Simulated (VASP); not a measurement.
PrW2I2: relaxation of cell and atoms with PBE

PrW2I2:

```
Pr W I
1.0
    -3.18189    3.18189    3.96875
     3.18189   -3.18189    3.96875
     3.18189    3.18189   -3.96875
Pr W I
1 2 2
Direct
  0.50000 0.50000 0.00000
  0.75000 0.25000 0.50000
  0.25000 0.75000 0.50000
  0.16473 0.16473 0.00000
  0.83527 0.83527 0.00000
```

The cell was generated, and may not be a known phase.

| Property | Result |
| --- | --- |
| Program | VASP 6.6.1 |
| Task | relaxation of cell and atoms |
| Functional | PBE |
| Potentials or basis | VASP PAW PBE potentials, release 64 (Pr_3, W_sv, I), 4f in core |
| Cutoff | 500 eV |
| k mesh | 4 × 4 × 4 |
| Occupations | gaussian, width 0.2 eV |
| Spin | no spin polarisation |
| Dipole correction | no |
| Further INCAR settings | ALGO = Normal; EDIFF = 1e-07; IBRION = 2; EDIFFG = -0.08; NSW = 36; ISIF = 3 |

- Relaxed volume: 25.04 Å³/atom
- Relaxed cell: a = 6.675 Å, b = 6.675 Å, c = 6.675 Å, α = 139.31°, β = 139.31°, γ = 58.90°
- Space group after relaxing (to 0.1 Å): I4/mmm (No. 139)
- Energy gained by relaxing: 1762.2 meV/atom
- Ionic steps: 23
- Pressure after relaxing: 0.0 GPa
- Largest force after relaxing: 0.032 eV/Å
- Band gap on the k mesh: zero (an odd number of electrons rules out a gap without spin polarisation)

Forces in eV/Å, atoms in the order of the input:
```
Pr   0.000  0.000  0.000
W    0.000  0.000  0.000
W    0.000  0.000  0.000
I    0.000  0.000  0.032
I    0.000  0.000 -0.032
```

Stress tensor (GPa, compression positive):
```
-0.06  0.00  0.00
 0.00 -0.06  0.00
 0.00  0.00  0.10
```

Step by step:
```tsv
step	energy change (eV)	largest force (eV/Å)	pressure (GPa)	volume (Å³)
1	0.0000	2.1330	0.31	160.72
2	-6.1192	1.0293	-7.60	153.29
3	-6.3196	1.4840	-6.45	151.40
4	-6.4729	2.6604	-2.73	147.06
5	-6.4535	2.1065	-4.57	148.99
6	-7.1482	3.9160	4.56	130.52
7	-7.1691	4.3659	8.47	125.60
8	-7.4220	4.2430	9.24	123.47
9	-8.0371	3.2424	11.93	117.17
10	-7.3758	1.8976	22.80	104.93
11	-8.1887	2.2013	13.96	113.79
12	-8.6047	0.8893	6.64	118.72
13	-8.7477	0.4711	-0.36	124.95
14	-8.7496	0.3600	0.20	124.37
15	-8.7677	0.2709	0.04	124.69
16	-8.8006	0.0308	-0.36	125.61
17	-8.7879	0.3873	-0.83	127.34
18	-8.8066	0.1422	-0.58	126.29
19	-8.8066	0.1251	-0.56	126.22
20	-8.8089	0.1495	-0.08	125.60
21	-8.8092	0.1640	0.21	125.24
22	-8.8105	0.0874	0.13	125.23
23	-8.8110	0.0323	-0.01	125.20
```

Final structure:
```yaml
crystal:
  lattice:
    - [-2.32049, 2.32049, 5.81258]
    - [2.32049, -2.32049, 5.81258]
    - [2.32049, 2.32049, -5.81258]
  atoms:
    - { symbol: Pr, position: [0.50000, 0.50000, 0.00000] }
    - { symbol: W, position: [0.75000, 0.25000, 0.50000] }
    - { symbol: W, position: [0.25000, 0.75000, 0.50000] }
    - { symbol: I, position: [0.13884, 0.13884, 0.00000] }
    - { symbol: I, position: [0.86116, 0.86116, 0.00000] }
```

Levels at points of the mesh, in eV from the Fermi level:
| k point | band 22 | band 23 | band 24 | band 25 | band 26 | band 27 | band 28 | band 29 | band 30 | band 31 |
| --- | --- | --- | --- | --- | --- | --- | --- | --- | --- | --- |
| (0.00, 0.00, 0.00) | -1.82 | -0.91 | -0.90 | -0.11 | -0.11 | 0.54 | 0.74 | 1.66 | 1.66 | 1.68 |
| (0.50, 0.00, 0.00) | -1.66 | -1.48 | -1.32 | -1.06 | -0.70 | -0.43 | 0.40 | 0.82 | 2.02 | 2.03 |
| (0.50, 0.50, 0.00) | -2.05 | -1.76 | -1.57 | -0.94 | -0.64 | 0.18 | 0.28 | 1.96 | 1.97 | 1.97 |
| (0.50, 0.50, 0.50) | -2.35 | -1.14 | -0.53 | 0.61 | 0.61 | 0.69 | 0.76 | 1.35 | 1.56 | 1.56 |

Run time: 13 min on 1 thread of Intel(R) Xeon(R) 6975P-C (Granite Rapids) (shared host), peak memory 0.41 GiB.

Caveat: the volume moved by over 15 % at a fixed basis, so the end points are rough; spin-orbit coupling is left out, which moves the levels of the heavy elements; the 4f electrons are frozen in the core, so they carry no moment and show no levels; the run has no spin polarisation; the relaxation stopped at a loose force limit of 0.08 eV/Å, so its end isn't a converged minimum. Spin polarisation is off, so any magnetic state and its effect on volume and gap are missing.
